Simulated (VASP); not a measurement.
# F (P6_3/mmc) in VASP: further runs

The runs below take F through relaxation of shape and atoms at fixed volume, with PBE.

Everything below comes from runs of VASP 6.6.1. Logs are shortened: lines on timing, memory, paths and dates and some standing lists are left out, and cuts for length are marked.

## 1. The cell of the first run

Symmetry: P6_3/mmc, No. 194, hexagonal system. The conventional cell has a = 2.377 Å, b = 2.377 Å, c = 2.386 Å, α = 90.00°, β = 90.00°, γ = 120.00°. Within 2.4 Å of F (site symmetry -6m2) lie 14 F at 1.82 to 2.39 Å.

## 2. Relaxation of shape and atoms at fixed volume, PBE

INCAR

```
SYSTEM = F
  PREC = Accurate
  ENCUT = 600
  EDIFF = 1E-6
  ISMEAR = -1
  SIGMA = 0.05
  LREAL = .False.
  LASPH = .True.
  NELM = 80
  ALGO = Normal
  ISIF = 4
  LWAVE = .False.
  LCHARG = .False.
  GGA = PE
  IBRION = 2
  NSW = 50
  EDIFFG = -0.005
```

KPOINTS

```
regular mesh
0
Gamma
  18 18 10
  0 0 0
```

POSCAR

```
F
1.0
    2.3765622230      0.0000000000      0.0000000000
   -1.1882811115      2.0581632588      0.0000000000
    0.0000000000      0.0000000000      2.3861596545
F
2
Direct
    0.3333333333      0.6666666667      0.2500000000
    0.6666666667      0.3333333333      0.7500000000
```

Potentials or basis: VASP PAW PBE potentials, release 64 (F).

Run with:

```
$ cat potpaw_PBE.64/F/POTCAR > POTCAR
$ mpirun -np 1 vasp_std > vasp.out
```

OUTCAR:

```text
SYSTEM = F
   PREC = Accurate
   ENCUT = 600
   EDIFF = 1E-6
   ISMEAR = -1
   LREAL = .False.
   LASPH = .True.
   NELM = 80
   ISIF = 4
   GGA = PE
   IBRION = 2
   NSW = 50
   EDIFFG = -0.005

 ion  position               nearest neighbor table
   1  0.333  0.667  0.250-   2 1.82   2 1.82   2 1.82   2 1.82   2 1.82   2 1.82
   2  0.667  0.333  0.750-   1 1.82   1 1.82   1 1.82   1 1.82   1 1.82   1 1.82

  LATTYP: Found a hexagonal cell.
 ALAT       =     2.3765622230
 C/A-ratio  =     1.0040383674

  Lattice vectors:

 A1 = (   2.3765622230,   0.0000000000,   0.0000000000)
 A2 = (  -1.1882811115,   2.0581632588,   0.0000000000)
 A3 = (   0.0000000000,   0.0000000000,   2.3861596545)

Analysis of symmetry for initial positions (statically):
=====================================================================
 Subroutine PRICEL returns:
 Original cell was already a primitive cell.

 Routine SETGRP: Setting up the symmetry group for a
 hexagonal supercell.

 Subroutine GETGRP returns: Found 24 space group operations
 (whereof 12 operations were pure point group operations)
 out of a pool of 24 trial point group operations.

The static configuration has the point symmetry D_3d.
 The point group associated with its full space group is D_6h.

Analysis of symmetry for dynamics (positions and initial velocities):
=====================================================================
 Subroutine PRICEL returns:
 Original cell was already a primitive cell.

 Routine SETGRP: Setting up the symmetry group for a
 hexagonal supercell.

 Subroutine GETGRP returns: Found 24 space group operations
 (whereof 12 operations were pure point group operations)
 out of a pool of 24 trial point group operations.

The dynamic configuration has the point symmetry D_3d.
 The point group associated with its full space group is D_6h.

 Subroutine INISYM returns: Found 24 space group operations
 (whereof 12 operations are pure point group operations),
 and found     1 'primitive' translations

----------------------------------------------------------------------------------------

                                     Primitive cell

  volume of cell :      11.6715

  direct lattice vectors                    reciprocal lattice vectors
     2.376562223  0.000000000  0.000000000     0.420775854  0.242935053  0.000000000
    -1.188281112  2.058163259  0.000000000     0.000000000  0.485870106  0.000000000
     0.000000000  0.000000000  2.386159655     0.000000000  0.000000000  0.419083442

  length of vectors
     2.376562223  2.376562223  2.386159655     0.485870106  0.485870106  0.419083442

  position of ions in fractional coordinates (direct lattice)
     0.333333333  0.666666667  0.250000000
     0.666666667  0.333333333  0.750000000

  ion indices of the primitive-cell ions
   primitive index   ion index
                 1           1
                 2           2

----------------------------------------------------------------------------------------

 KPOINTS: regular mesh

Automatic generation of k-mesh.
 Grid dimensions read from file:
 generate k-points for:   18   18   10

 Generating k-lattice:

  Cartesian coordinates                     Fractional coordinates (reciprocal lattice)
     0.023376436  0.013496392  0.000000000     0.055555556  0.000000000  0.000000000
     0.000000000  0.026992784  0.000000000     0.000000000  0.055555556  0.000000000
     0.000000000  0.000000000  0.041908344     0.000000000  0.000000000  0.100000000

  Length of vectors
     0.026992784  0.026992784  0.041908344

  Shift w.r.t. Gamma in fractional coordinates (k-lattice)
     0.000000000  0.000000000  0.000000000

 Subroutine IBZKPT returns following result:
 ===========================================

 Found    222 irreducible k-points:

 Following reciprocal coordinates:
            Coordinates               Weight
  0.000000  0.000000  0.000000      1.000000
  0.055556 -0.000000  0.000000      6.000000
  0.111111 -0.000000  0.000000      6.000000
  0.166667 -0.000000  0.000000      6.000000
  0.222222 -0.000000  0.000000      6.000000
  0.277778  0.000000  0.000000      6.000000
[... 16 lines left out ...]
  0.333333  0.111111  0.000000     12.000000
  0.388889  0.111111  0.000000     12.000000
 [... further k-points ...]
   k-points           NKPTS =    222   k-points in BZ     NKDIM =    222   number of bands    NBANDS=     11
   number of dos      NEDOS =    301   number of ions     NIONS =      2
   total plane-waves  NPLWV =   8000
   dimension x,y,z NGX =    20 NGY =   20 NGZ =   20
   dimension x,y,z NGXF=    40 NGYF=   40 NGZF=   40
   ions per type =               2
   NGX,Y,Z   is equivalent  to a cutoff of  13.99, 13.99, 13.93 a.u.
   NGXF,Y,Z  is equivalent  to a cutoff of  27.98, 27.98, 27.87 a.u.
 SYSTEM =  F
   PREC   = accura    normal or accurate (medium, high low for compatibility)
   ISTART =      0    job   : 0-new  1-cont  2-samecut
   ICHARG =      2    charge: 1-file 2-atom 10-const
   ISPIN  =      1    spin polarized calculation?
   LNONCOLLINEAR =      F non collinear calculations
   LSORBIT =      F    spin-orbit coupling
   LASPH  =      T    aspherical Exc in radial PAW
   ENCUT  =  600.0 eV  44.10 Ry    6.64 a.u.   4.75  4.75  4.77*2*pi/ulx,y,z
   NELM   =     80;   NELMIN=  2; NELMDL= -5     # of ELM steps
   EDIFF  = 0.1E-05   stopping-criterion for ELM
   LREAL  =      F    real-space projection
   EDIFFG = -.5E-02   stopping-criterion for IOM
   NSW    =     50    number of steps for IOM
   IBRION =      2    ionic relax: 0-MD 1-quasi-New 2-CG
   NFREE  =      1    steps in history (QN), initial steepest desc. (CG)
   ISIF   =      4    stress and relaxation
   ISYM   =      2    0-nonsym 1-usesym 2-fastsym
   POTIM  = 0.5000    time-step for ionic-motion
   TEBEG  =    0.0;   TEEND  =   0.0 temperature during run
   PSTRESS=    0.0 pullay stress
   NELECT =      14.0000    total number of electrons
   NUPDOWN=      -1.0000    fix difference up-down
   EMIN   =  10.00;   EMAX   =-10.00  energy-range for DOS
   EFERMI =   0.00;   METHOD = LEGACY
   ISMEAR =    -1;   SIGMA  =   0.05  broadening in eV -4-tet -1-fermi 0-gaus
   EFERMI_NEDOS =   21; number of points for ismear=-14 and -15
   IALGO  =     38    algorithm
   IMIX   =      4    mixing-type and parameters
     AMIX     =   0.40;   BMIX     =  1.00
     AMIX_MAG =   1.60;   BMIX_MAG =  1.00
  volume/ion in A,a.u.               =       5.84        39.38
  Fermi-wavevector in a.u.,A,eV,Ry     =   1.739434  3.287054 41.166214  3.025631
  Thomas-Fermi vector in A             =   2.812276
   LORBIT       =      0    0 simple, 1 ext, 2 COOP (PROOUT), +10 PAW based schemes
   GGA     = PE    functional components
   LHFCALC =     F    Hartree Fock is set to
   AEXX    =    0.0000 exact exchange contribution
   IVDW    =     0    specifies the selected vdW correction
   LEPSILON=     F    determine dielectric tensor
   LRPA    =     F    only Hartree local field effects (RPA)
 conjugate gradient relaxation of ions
 non-spin polarized calculation
  energy-cutoff  :      600.00
  volume of cell :       11.67
 maximum number of plane-waves:       405
 NGX is ok and might be reduce to    20

--------------------------------------- Ionic step        1  -------------------------------------------

 number of electron      14.0000003 magnetization

 Free energy of the ion-electron system (eV)
  ---------------------------------------------------
  ext. energy  EPLUGINS =         0.00000000
  ---------------------------------------------------
  free energy    TOTEN  =         0.70095433 eV

  energy without entropy =        0.71599152  energy(sigma->0) =        0.70847293

------------------------ aborting loop because EDIFF is reached ----------------------------------------

  FORCE on cell =-STRESS in cart. coord.  units (eV):
  Direction    XX          YY          ZZ          XY          YZ          ZX
  --------------------------------------------------------------------------------------
  -------------------------------------------------------------------------------------
  Total        9.9662155      9.9662155     14.6687578      0.0000000      0.0000000      0.0000000
  in kB     1368.0826928   1368.0826928   2013.6102472      0.0000000      0.0000000      0.0000000
  external PRESSURE =    1583.2585442 kB  Pullay stress =       0.0000000 kB
[... 165 lines left out ...]
  energy  without entropy=        0.2462379911  energy(sigma->0) =        0.23731947

--------------------------------------- Ionic step        6  -------------------------------------------

 number of electron      14.0000007 magnetization

 Free energy of the ion-electron system (eV)
  ---------------------------------------------------
  ext. energy  EPLUGINS =         0.00000000
  ---------------------------------------------------
  free energy    TOTEN  =         0.22839645 eV

  energy without entropy =        0.24625457  energy(sigma->0) =        0.23732551

 E-fermi :   3.6870     XC(G=0): -13.5773

 val. band max:        3.6797263813   @ k =   0.1667   0.0556   0.2000
 cond. band min:       3.6882691168   @ k =   0.3889   0.1111   0.2000
 fundamental gap:      0.0085427354
 Fermi energy:         3.6869559813

 k-point     1 :       0.0000    0.0000    0.0000
  band No.  band energies     occupation
      1     -23.8657      2.00000
      2     -16.2065      2.00000
      3      -4.8599      2.00000
      4       1.7750      2.00000
      5       1.7750      2.00000
      6       3.9332      0.01442
      7       3.9332      0.01442
      8       5.3996      0.00000
      9      23.2817      0.00000
     10      25.4878      0.00000
     11      38.9334      0.00000
[... 309 lines left out ...]
 k-point    24 :       0.3889    0.1111    0.0000
  band No.  band energies     occupation
      1     -19.8899      2.00000
      2     -17.3012      2.00000
      3      -3.4404      2.00000
      4      -1.1536      2.00000
      5      -0.5647      2.00000
      6       0.2739      2.00000
      7       2.0253      2.00000
      8       3.6628      1.23676
      9      25.0601      0.00000
     10      31.1308      0.00000
     11      31.4831      0.00000

 [... further k-points ...]

------------------------ aborting loop because EDIFF is reached ----------------------------------------

  FORCE on cell =-STRESS in cart. coord.  units (eV):
  Direction    XX          YY          ZZ          XY          YZ          ZX
  --------------------------------------------------------------------------------------
  -------------------------------------------------------------------------------------
  Total        9.3137501      9.3137501      9.3165587     -0.0000000     -0.0000000      0.0000000
  in kB     1278.5174362   1278.5174363   1278.9029749     -0.0000000     -0.0000000      0.0000000
  external PRESSURE =    1278.6459491 kB  Pullay stress =       0.0000000 kB
[... 17 lines left out ...]
  FREE ENERGIE OF THE ION-ELECTRON SYSTEM (eV)
  ---------------------------------------------------
  free  energy   TOTEN  =         0.2283964515 eV

  energy  without entropy=        0.2462545654  energy(sigma->0) =        0.23732551

 reached required accuracy - stopping structural energy minimisation
```

It took 51 s on 1 thread of Intel Xeon Platinum 8488C (Sapphire Rapids), shared host; peak memory 0.14 GiB.

What came out:

| Quantity | Value |
| --- | --- |
| Free energy | 0.2284 eV |
| Energy gained by relaxing | 236.3 meV/atom |
| Ionic steps | 6 |
| Pressure after relaxing | 127.9 GPa |
| Band gap on the k mesh | zero (bands 7 and 8 overlap by 2.46 eV) |

The path:
```tsv
step	energy change (eV)	largest force (eV/Å)	pressure (GPa)	volume (Å³)
1	0.0000	0.0000	158.33	11.67
2	-0.3116	0.0000	143.45	11.67
3	-0.4725	0.0000	127.97	11.67
4	-0.4725	0.0000	127.45	11.67
5	-0.4726	0.0000	127.79	11.67
6	-0.4726	0.0000	127.86	11.67
```

Final structure:
```yaml
crystal:
  lattice:
    - [2.18621, 0.00000, 0.00000]
    - [-1.09311, 1.89332, 0.00000]
    - [0.00000, 0.00000, 2.81977]
  atoms:
    - { symbol: F, position: [0.33333, 0.66667, 0.25000] }
    - { symbol: F, position: [0.66667, 0.33333, 0.75000] }
```

Levels at points of the mesh, in eV from the Fermi level:
| k point | band 3 | band 4 | band 5 | band 6 | band 7 | band 8 | band 9 | band 10 | band 11 |
| --- | --- | --- | --- | --- | --- | --- | --- | --- | --- |
| (0.00, 0.00, 0.00) | -8.55 | -1.91 | -1.91 | 0.25 | 0.25 | 1.71 | 19.59 | 21.80 | 35.25 |
| (0.50, 0.00, 0.00) | -7.21 | -4.79 | -3.93 | -3.75 | -1.75 | 0.34 | 20.57 | 27.37 | 27.96 |
| (0.00, 0.00, 0.50) | -2.83 | -2.83 | -0.83 | -0.83 | -0.83 | -0.83 | 22.62 | 22.62 | 35.53 |
| (0.50, 0.00, 0.50) | -8.72 | -8.72 | -1.99 | -1.99 | -0.09 | -0.09 | 22.69 | 22.69 | 30.69 |

Caveat: a cell axis changed by over 15 % at a fixed basis, so the end point is rough.

## 3. Relaxation of shape and atoms at fixed volume, PBE

This run uses another cell than the first one, of 6.90 Å³/atom.

INCAR

```
ALGO = Normal ; EDIFF = 1E-6
EDIFFG = -0.005 ; ENCUT = 600
GGA = PE ; IBRION = 2
ISIF = 4 ; ISMEAR = -1
LASPH = True ; LCHARG = False
LREAL = False ; LWAVE = False
NELM = 80 ; NSW = 50
PREC = Accurate ; SIGMA = 0.05
```

KPOINTS

```
k-points
0
Gamma
  18 18 10
```

POSCAR

```
F
1.0
    2.5126543247      0.0000000000      0.0000000000
   -1.2563271624      2.1760224761      0.0000000000
    0.0000000000      0.0000000000      2.5228013460
F
2
Direct
    0.3333333333      0.6666666667      0.2500000000
    0.6666666667      0.3333333333      0.7500000000
```

Potentials or basis: VASP PAW PBE potentials, release 64 (F).

Run with:

```
$ cat potpaw_PBE.64/F/POTCAR > POTCAR
$ mpirun -np 1 vasp_std > vasp.out
```

Run time: 59 s. Hardware: 1 thread of Intel Xeon Platinum 8488C (Sapphire Rapids), shared host; peak memory 0.14 GiB.

The run converged. Its results:

| Property | Result |
| --- | --- |
| Free energy | -0.9915 eV |
| Energy gained by relaxing | 98.2 meV/atom |
| Ionic steps | 5 |
| Pressure after relaxing | 61.0 GPa |
| Band gap on the k mesh | zero (bands 7 and 8 overlap by 1.87 eV) |

Step by step:
```
step  energy change (eV)  largest force (eV/Å)  pressure (GPa)  volume (Å³)
   1              0.0000                0.0000           75.29        13.79
   2             -0.1016                0.0000           70.20        13.79
   3             -0.1811                0.0000           57.93        13.79
   4             -0.1963                0.0000           61.26        13.79
   5             -0.1964                0.0000           60.99        13.79
```

Final structure:
```xyz
2
Lattice="2.3588 0.0000 0.0000 -1.1794 2.0428 0.0000 0.0000 0.0000 2.8627" Properties=species:S:1:pos:R:3 pbc="T T T"
F     0.0000    1.3618    0.7157
F     1.1794    0.6809    2.1470
```

Levels at points of the mesh, in eV from the Fermi level:
| k point | band 5 | band 6 | band 7 | band 8 | band 9 | band 10 |
| --- | --- | --- | --- | --- | --- | --- |
| (0.00, 0.00, 0.00) | -2.02 | 0.03 | 0.03 | 1.25 | 16.85 | 20.69 |
| (0.50, 0.00, 0.00) | -3.60 | -2.67 | -1.43 | 0.30 | 19.54 | 24.86 |
| (0.00, 0.00, 0.50) | -0.99 | -0.99 | -0.99 | -0.99 | 20.35 | 20.35 |
| (0.50, 0.00, 0.50) | -1.80 | -1.80 | 0.05 | 0.05 | 21.44 | 21.44 |

(Part 1 of 2 ends here.)
